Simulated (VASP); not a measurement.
# ScSi3 in VASP: settings compared

ScSi3 is run at these levels: PBE+U, PBE; tasks: single point.

Program: VASP 6.6.1. These are calculated values, not measurements. Logs are shortened: lines on timing, memory, paths and dates and some standing lists are left out, and cuts for length are marked.

## 1. The cell of the first run

The structure is cubic, space group Pm-3m (No. 221). Conventional cell: a = 3.966 Å, b = 3.966 Å, c = 3.966 Å, α = 90.00°, β = 90.00°, γ = 90.00°. Within 3.7 Å of Sc (site symmetry m-3m) lie 12 Si at 2.80 Å. Si (site symmetry 4/mmm) has 4 Sc at 2.80 Å and 8 Si at 2.80 Å within 3.7 Å.

## 2. Single point, PBE+U

The input, INCAR:

```
ALGO = Normal
EDIFF = 1E-7
ENCUT = 520
GGA = PE
ISIF = 2
ISMEAR = 0
LASPH = T
LCHARG = T
LDAU = T
LDAUJ = 0 0
LDAUL = 2 -1
LDAUPRINT = 1
LDAUTYPE = 2
LDAUU = 5 0
LELF = T
LMAXMIX = 4
LREAL = F
LVHAR = T
LWAVE = F
NBANDS = 20
NELM = 150
PREC = Accurate
SIGMA = 0.05
```

The input, KPOINTS:

```
k-points
0
Gamma
  8 8 8
```

The input, POSCAR:

```
ScSi3
1.0
    3.9655533451      0.0000000000      0.0000000000
    0.0000000000      3.9655533451      0.0000000000
    0.0000000000      0.0000000000      3.9655533451
Sc Si
1 3
Direct
    0.0000000000      0.0000000000      0.0000000000
    0.0000000000      0.5000000000      0.5000000000
    0.5000000000      0.5000000000      0.0000000000
    0.5000000000      0.0000000000      0.5000000000
```

Potentials or basis: VASP PAW PBE potentials, release 64 (Sc_sv, Si).

The run is started by

```sh
$ cat potpaw_PBE.64/Sc_sv/POTCAR potpaw_PBE.64/Si/POTCAR > POTCAR
$ mpirun -np 1 vasp_std > vasp.out
```

OUTCAR:

```text
EDIFF = 1E-7
   ENCUT = 520
   GGA = PE
   ISIF = 2
   ISMEAR = 0
   LASPH = T
   LREAL = F
   NELM = 150
   PREC = Accurate

 ion  position               nearest neighbor table
   1  0.000  0.000  0.000-   2 2.80   3 2.80   4 2.80   2 2.80   4 2.80   2 2.80   3 2.80   2 2.80
                             3 2.80   4 2.80   4 2.80   3 2.80
   2  0.000  0.500  0.500-   1 2.80   3 2.80   4 2.80   1 2.80   3 2.80   1 2.80   4 2.80   1 2.80
                             3 2.80   4 2.80   3 2.80   4 2.80
   3  0.500  0.500  0.000-   1 2.80   2 2.80   4 2.80   2 2.80   4 2.80   1 2.80   4 2.80   4 2.80
                             1 2.80   2 2.80   2 2.80   1 2.80
   4  0.500  0.000  0.500-   1 2.80   2 2.80   3 2.80   1 2.80   3 2.80   2 2.80   3 2.80   3 2.80
                             1 2.80   2 2.80   1 2.80   2 2.80

  LATTYP: Found a simple cubic cell.
 ALAT       =     3.9655533451

  Lattice vectors:

 A1 = (   3.9655533451,   0.0000000000,   0.0000000000)
 A2 = (   0.0000000000,   3.9655533451,   0.0000000000)
 A3 = (   0.0000000000,   0.0000000000,   3.9655533451)

Analysis of symmetry for initial positions (statically):
=====================================================================
 Subroutine PRICEL returns:
 Original cell was already a primitive cell.

 Routine SETGRP: Setting up the symmetry group for a
 simple cubic supercell.

 Subroutine GETGRP returns: Found 48 space group operations
[... 9 lines left out ...]

 Routine SETGRP: Setting up the symmetry group for a
 simple cubic supercell.

 Subroutine GETGRP returns: Found 48 space group operations
[... 11 lines left out ...]
                                     Primitive cell

  volume of cell :      62.3608

  direct lattice vectors                    reciprocal lattice vectors
     3.965553345  0.000000000  0.000000000     0.252171617  0.000000000  0.000000000
     0.000000000  3.965553345  0.000000000     0.000000000  0.252171617  0.000000000
     0.000000000  0.000000000  3.965553345     0.000000000  0.000000000  0.252171617

  length of vectors
     3.965553345  3.965553345  3.965553345     0.252171617  0.252171617  0.252171617

  position of ions in fractional coordinates (direct lattice)
     0.000000000  0.000000000  0.000000000
     0.000000000  0.500000000  0.500000000
[... 122 lines left out ...]
   NGX = 15   NGY = 15   NGZ = 15

atom =   1  type =  1  l = 2

 onsite density matrix

spin component  1

  0.1134  0.0000  0.0000 -0.0000  0.0000
  0.0000  0.1134  0.0000  0.0000 -0.0000
  0.0000  0.0000  0.0762 -0.0000  0.0000
 -0.0000  0.0000 -0.0000  0.1134  0.0000
  0.0000 -0.0000  0.0000  0.0000  0.0762

spin component  2

  0.1134  0.0000  0.0000 -0.0000  0.0000
  0.0000  0.1134  0.0000  0.0000 -0.0000
  0.0000  0.0000  0.0762 -0.0000  0.0000
 -0.0000  0.0000 -0.0000  0.1134  0.0000
  0.0000 -0.0000  0.0000  0.0000  0.0762

 occupancies and eigenvectors

  o =  0.0762  v =  0.0000  0.0000  0.1523 -0.0000  0.9883  0.0000  0.0000  0.0000  0.0000  0.0000      0.0000  0.0000  0.0000  0.0000  0.0000  0.0000  0.0000  0.0000  0.0000  0.0000
  o =  0.0762  v =  0.0000  0.0000  0.0000  0.0000  0.0000  0.0000  0.0000  0.1523 -0.0000  0.9883      0.0000  0.0000  0.0000  0.0000  0.0000  0.0000  0.0000  0.0000  0.0000  0.0000
  o =  0.0762  v =  0.0000  0.0000 -0.9883 -0.0000  0.1523  0.0000  0.0000  0.0000  0.0000  0.0000      0.0000  0.0000  0.0000  0.0000  0.0000  0.0000  0.0000  0.0000  0.0000  0.0000
  o =  0.0762  v =  0.0000  0.0000  0.0000  0.0000  0.0000  0.0000  0.0000 -0.9883 -0.0000  0.1523      0.0000  0.0000  0.0000  0.0000  0.0000  0.0000  0.0000  0.0000  0.0000  0.0000
  o =  0.1134  v =  0.0000  0.9866 -0.0000 -0.1629 -0.0000  0.0000  0.0000  0.0000  0.0000  0.0000      0.0000  0.0000  0.0000  0.0000  0.0000  0.0000  0.0000  0.0000  0.0000  0.0000
  o =  0.1134  v =  0.0000  0.0000  0.0000  0.0000  0.0000  0.0000  0.9866 -0.0000 -0.1629 -0.0000      0.0000  0.0000  0.0000  0.0000  0.0000  0.0000  0.0000  0.0000  0.0000  0.0000
  o =  0.1134  v =  0.0000  0.0000  0.0000  0.0000  0.0000  0.0000  0.1629  0.0000  0.9866  0.0000      0.0000  0.0000  0.0000  0.0000  0.0000  0.0000  0.0000  0.0000  0.0000  0.0000
  o =  0.1134  v =  0.0000  0.1629  0.0000  0.9866  0.0000  0.0000  0.0000  0.0000  0.0000  0.0000      0.0000  0.0000  0.0000  0.0000  0.0000  0.0000  0.0000  0.0000  0.0000  0.0000
  o =  0.1134  v =  1.0000  0.0000  0.0000  0.0000  0.0000  0.0000  0.0000  0.0000  0.0000  0.0000      0.0000  0.0000  0.0000  0.0000  0.0000  0.0000  0.0000  0.0000  0.0000  0.0000
  o =  0.1134  v =  0.0000  0.0000  0.0000  0.0000  0.0000  1.0000  0.0000  0.0000  0.0000  0.0000      0.0000  0.0000  0.0000  0.0000  0.0000  0.0000  0.0000  0.0000  0.0000  0.0000

 number of electron      23.0000005 magnetization

 Free energy of the ion-electron system (eV)
  ---------------------------------------------------
  ext. energy  EPLUGINS =         0.00000000
  ---------------------------------------------------
  free energy    TOTEN  =       -20.81733060 eV

  energy without entropy =      -20.81546766  energy(sigma->0) =      -20.81639913

 E-fermi :   9.1948     XC(G=0): -11.1439

 val. band max:        9.1295842738   @ k =   0.3750   0.1250   0.1250
 cond. band min:       9.2264152356   @ k =   0.5000   0.1250   0.1250
 fundamental gap:      0.0968309618
 Fermi energy:         9.1948350778

 k-point     1 :       0.0000    0.0000    0.0000
  band No.  band energies     occupation
      1     -41.7282      2.00000
      2     -20.3630      2.00000
      3     -20.3630      2.00000
      4     -20.3630      2.00000
      5      -3.9003      2.00000
      6       3.9135      2.00000
[... 541 lines left out ...]
     19      14.6264      0.00000
     20      15.0540      0.00000

 [... further k-points ...]
[... 5 lines left out ...]
  --------------------------------------------------------------------------------------
  -------------------------------------------------------------------------------------
  Total        2.4759467      2.4759467      2.4759467     -0.0000000      0.0000000     -0.0000000
  in kB       63.6122111     63.6122111     63.6122111     -0.0000000      0.0000000     -0.0000000
  external PRESSURE =      63.6122111 kB  Pullay stress =       0.0000000 kB

 VOLUME and BASIS-vectors are now :
 -----------------------------------------------------------------------------
  energy-cutoff  :      520.00
  volume of cell :       62.36
      direct lattice vectors                 reciprocal lattice vectors
     3.965553345  0.000000000  0.000000000     0.252171617  0.000000000  0.000000000
     0.000000000  3.965553345  0.000000000     0.000000000  0.252171617  0.000000000
     0.000000000  0.000000000  3.965553345     0.000000000  0.000000000  0.252171617

 POSITION                                       TOTAL-FORCE (eV/Angst)
 -----------------------------------------------------------------------------------
      0.00000      0.00000      0.00000         0.000000      0.000000      0.000000
      0.00000      1.98278      1.98278         0.000000      0.000000      0.000000
      1.98278      1.98278      0.00000         0.000000      0.000000      0.000000
      1.98278      0.00000      1.98278         0.000000      0.000000      0.000000
 -----------------------------------------------------------------------------------
    total drift:                               -0.000000     -0.000000     -0.000000

  FREE ENERGIE OF THE ION-ELECTRON SYSTEM (eV)
  ---------------------------------------------------
  free  energy   TOTEN  =       -20.8173305996 eV

  energy  without entropy=      -20.8154676631  energy(sigma->0) =      -20.81639913
```

OSZICAR:

```text
N       E                     dE             d eps       ncg     rms          rms(c)
DAV:   1     0.145960367132E+03    0.14596E+03   -0.94193E+03  1408   0.105E+03
DAV:   2    -0.139034048895E+02   -0.15986E+03   -0.15577E+03  1432   0.327E+02
DAV:   3    -0.225915195760E+02   -0.86881E+01   -0.83638E+01  2280   0.664E+01
DAV:   4    -0.228307589041E+02   -0.23924E+00   -0.23485E+00  2204   0.102E+01
DAV:   5    -0.228326469431E+02   -0.18880E-02   -0.18874E-02  1956   0.897E-01    0.848E+00
DAV:   6    -0.209643716322E+02    0.18683E+01   -0.40843E+00  2136   0.234E+01    0.337E+00
DAV:   7    -0.208430964892E+02    0.12128E+00   -0.41157E-01  2432   0.588E+00    0.158E+00
DAV:   8    -0.208257979690E+02    0.17299E-01   -0.12022E-01  2292   0.368E+00    0.499E-01
DAV:   9    -0.208177580337E+02    0.80399E-02   -0.53542E-02  2152   0.272E+00    0.231E-01
DAV:  10    -0.208174191588E+02    0.33887E-03   -0.58985E-03  2136   0.968E-01    0.924E-02
DAV:  11    -0.208174996030E+02   -0.80444E-04   -0.20055E-03  2208   0.523E-01    0.776E-02
DAV:  12    -0.208173311114E+02    0.16849E-03   -0.52396E-04  2160   0.276E-01    0.175E-02
DAV:  13    -0.208173304260E+02    0.68546E-06   -0.23195E-05  2448   0.395E-02    0.620E-03
DAV:  14    -0.208173304299E+02   -0.39524E-08   -0.10959E-06  2312   0.879E-03    0.105E-03
DAV:  15    -0.208173306024E+02   -0.17246E-06   -0.47352E-08  1044   0.125E-03    0.464E-04
DAV:  16    -0.208173305996E+02    0.27626E-08   -0.59908E-09   952   0.123E-03
   1 F= -.20817331E+02 E0= -.20816399E+02  d E =-.186294E-02
```

Wall time 61 s (1 thread of AMD EPYC 7R13 (Zen 3), shared host); peak memory 0.15 GiB.

What came out:

```yaml
Free_energy: -20.8173 eV
Pressure: 6.4 GPa
```

Eigenvalues of the final occupation matrices:
```
    site  spin  trace               eigenvalues
site 1 d     1   0.49  0.08 0.08 0.11 0.11 0.11
site 1 d     2   0.49  0.08 0.08 0.11 0.11 0.11
```

Caveat: U without spin polarisation on a metal has little footing; the U is typed as a test and isn't derived for this compound.

## 3. Single point, PBE

This run uses another cell than the first one, of 15.75 Å³/atom, 1.010 times its volume.

The input, INCAR:

```
SYSTEM = ScSi3
PREC = Accurate
ENCUT = 520
EDIFF = 1E-7
ISMEAR = 0
SIGMA = 0.05
LREAL = .FALSE.
LASPH = .TRUE.
NELM = 60
ALGO = Normal
ISIF = 2
LWAVE = .FALSE.
LCHARG = .FALSE.
GGA = PE
NBANDS = 20
```

The input, KPOINTS:

```
Automatic mesh
0
G
  8 8 8
  0 0 0
```

Edit POSCAR of step 2 so:

```diff
@@ -2,3 +2,3 @@
 1.0
-    3.9655533451      0.0000000000      0.0000000000
+    4.0052088786      0.0000000000      0.0000000000
     0.0000000000      3.9655533451      0.0000000000
```

Potentials or basis: VASP PAW PBE potentials, release 64 (Sc_sv, Si).

The run is started by

```sh
$ cat potpaw_PBE.64/Sc_sv/POTCAR potpaw_PBE.64/Si/POTCAR > POTCAR
$ mpirun -np 1 vasp_std > vasp.out
```

Wall time 2.4 min (1 thread of AMD EPYC 7R13 (Zen 3), shared host); peak memory 0.19 GiB.

The run converged. Its results:

```
Free energy : -23.3326 eV
Pressure    : -0.8 GPa
```

Stress tensor (GPa, compression positive):
```
-1.70  0.00  0.00
 0.00 -0.35  0.00
 0.00  0.00 -0.35
```

Levels at points of the mesh, in eV from the Fermi level:
```
           k point  band 8  band 9  band 10  band 11  band 12  band 13  band 14  band 15
(0.00, 0.00, 0.00)   -4.01   -3.89    -3.89     0.69     0.75     0.75     0.79     2.62
(0.50, 0.00, 0.00)   -3.56   -3.24    -2.76    -0.81    -0.81     0.03     1.03     1.18
(0.00, 0.50, 0.00)   -3.54   -3.31    -2.80    -0.91    -0.80     0.02     1.16     1.18
(0.50, 0.50, 0.00)   -6.03   -2.06    -2.03    -0.79    -0.49     1.10     1.12     1.70
(0.00, 0.50, 0.50)   -6.04   -2.11    -2.11    -0.87    -0.67     0.99     0.99     1.75
(0.50, 0.50, 0.50)   -6.57   -4.82    -4.77    -4.77     0.62     2.24     2.31     3.31
```

## 4. Single point, PBE (atom 3 (Si) moved 0.02 Å along y)

The input, INCAR:

```
SYSTEM = ScSi3
ALGO     = Normal         ! electronic algorithm
EDIFF    = 1E-7           ! SCF threshold, eV
ENCUT    = 520            ! plane-wave cutoff, eV
GGA      = PE             ! functional
ISIF     = 2              ! what is computed and relaxed
ISMEAR   = 0              ! smearing method
LASPH    = .TRUE.         ! aspherical terms in the spheres
LCHARG   = .FALSE.        ! write CHGCAR
LREAL    = .FALSE.        ! projectors in reciprocal space
LWAVE    = .FALSE.        ! write WAVECAR
NBANDS   = 20             ! bands
NELM     = 100            ! most SCF steps
PREC     = Accurate       ! precision mode
SIGMA    = 0.05           ! smearing width, eV
```

The input, KPOINTS:

```
k-points
0
G
  8 8 8
  0 0 0
```

The input, POSCAR:

```
ScSi3
1.0
    3.9655533451      0.0000000000      0.0000000000
    0.0000000000      3.9655533451      0.0000000000
    0.0000000000      0.0000000000      3.9655533451
Sc Si
1 3
Direct
    0.0000000000      0.0000000000      0.0000000000
    0.0000000000      0.5000000000      0.5000000000
    0.5000000000      0.5050434323      0.0000000000
    0.5000000000      0.0000000000      0.5000000000
```

The run is started by

```sh
$ cat potpaw_PBE.64/Sc_sv/POTCAR potpaw_PBE.64/Si/POTCAR > POTCAR
$ mpirun -np 1 vasp_std > vasp.out
```

It used 390 s of CPU time on 1 thread of AMD EPYC 7R13 Processor (Zen 3) (shared host).

Results (log left out):

- Free energy: -23.3344 eV
- Pressure: 0.2 GPa
- Largest force: 0.123 eV/Å

Forces on the atoms (eV/Å):
```
Sc   0.000  0.096  0.000
Si   0.000  0.009  0.000
Si   0.000 -0.123  0.000
Si   0.000  0.018  0.000
```

Levels at points of the mesh, in eV from the Fermi level:
```csv
k point,band 7,band 8,band 9,band 10,band 11,band 12,band 13,band 14,band 15,band 16
"(0.00, 0.00, 0.00)",-5.20,-3.96,-3.96,-3.96,0.68,0.76,0.76,0.76,2.66,2.66
"(0.50, 0.00, 0.00)",-3.61,-3.61,-3.24,-2.82,-0.84,-0.84,0.01,1.15,1.19,2.87
"(0.00, 0.50, 0.00)",-3.61,-3.61,-3.25,-2.82,-0.84,-0.84,0.01,1.15,1.19,2.87
"(0.00, 0.00, 0.50)",-3.61,-3.61,-3.24,-2.82,-0.84,-0.84,0.01,1.15,1.19,2.87
"(0.50, 0.50, 0.00)",-8.48,-6.07,-2.09,-2.09,-0.83,-0.54,1.10,1.10,1.74,2.01
"(0.00, 0.50, 0.50)",-8.48,-6.07,-2.09,-2.09,-0.83,-0.54,1.10,1.10,1.74,2.01
"(0.50, 0.00, 0.50)",-8.48,-6.07,-2.09,-2.09,-0.83,-0.54,1.10,1.10,1.74,2.01
"(0.50, 0.50, 0.50)",-7.85,-6.63,-4.81,-4.81,-4.81,0.64,2.30,2.30,3.37,3.37
```

Caveat: the cell differs from its parent crystal (atom 3 (Si) moved 0.02 Å along y).

## 5. Single point, PBE

The input, INCAR:

```
ALGO = Normal ; EDIFF = 1E-6
ENCUT = 520 ; GGA = PE
ISIF = 2 ; ISMEAR = 0
LASPH = True ; LCHARG = False
LREAL = False ; LWAVE = False
NBANDS = 20 ; NELM = 100
PREC = Accurate ; SIGMA = 0.05
```

The input, KPOINTS:

```
k-points
0
Gamma
  8 8 8
```

The input, POSCAR:

```
ScSi3
1.0
    3.9655533451      0.0000000000      0.0000000000
    0.0000000000      3.9655533451     -0.0198277667
    0.0000000000     -0.0198277667      3.9655533451
Sc Si
1 3
Direct
    0.0000000000      0.0000000000      0.0000000000
    0.0000000000      0.5000000000      0.5000000000
    0.5000000000      0.5000000000      0.0000000000
    0.5000000000      0.0000000000      0.5000000000
```

The run is started by

```sh
$ cat potpaw_PBE.64/Sc_sv/POTCAR potpaw_PBE.64/Si/POTCAR > POTCAR
$ mpirun -np 1 vasp_std > vasp.out
```

It used 180 s of CPU time on 1 thread of AMD EPYC 7R13 Processor (Zen 3) (shared host).

Results (log left out):

```yaml
Free_energy: -23.3340 eV
Pressure: 0.2 GPa
```

Stress tensor (GPa, compression positive):
```
0.15 0.00 0.00
0.00 0.17 0.87
0.00 0.87 0.17
```

Levels at points of the mesh, in eV from the Fermi level:
```tsv
k point	band 8	band 9	band 10	band 11	band 12	band 13	band 14	band 15
(0.00, 0.00, 0.00)	-4.00	-3.96	-3.92	0.67	0.76	0.76	0.76	2.57
(0.50, 0.00, 0.00)	-3.58	-3.25	-2.82	-0.86	-0.84	0.01	1.10	1.22
(0.00, 0.50, 0.00)	-3.62	-3.25	-2.82	-0.85	-0.85	0.01	1.15	1.18
(0.50, 0.50, 0.00)	-6.08	-2.10	-2.10	-0.84	-0.54	1.09	1.10	1.74
(0.00, 0.50, 0.50)	-6.08	-2.13	-2.06	-0.84	-0.55	1.05	1.14	1.74
(0.50, 0.50, 0.50)	-6.64	-4.86	-4.82	-4.78	0.64	2.29	2.30	3.34
```

## 6. The runs side by side

| level | U | cell | gap on the mesh (eV) | pressure (GPa) |
| --- | --- | --- | --- | --- |
| PBE+U | Sc d U = 5.0 eV | a = 3.966 Å, 4 atoms | none | 6.4 |
| PBE | - | a = 4.005, b = 3.966, c = 3.966 Å, 4 atoms | none | -0.8 |
| PBE | - | a = 3.966 Å, 4 atoms | none | 0.2 |
| PBE | - | a = 3.966 Å, angles 90.6, 90.0, 90.0°, 4 atoms | none | 0.2 |

Alike in all rows: task single point; potentials or basis VASP PAW PBE potentials, release 64 (Sc_sv, Si); no spin polarisation; k mesh 8 × 8 × 8; cutoff (eV) 520; smearing gaussian 0.05 eV.

Caveats: U without spin polarisation on a metal has little footing (some runs); the U is typed as a test and isn't derived for this compound (some runs).

Absolute energies hang on the potentials; compare differences alone.
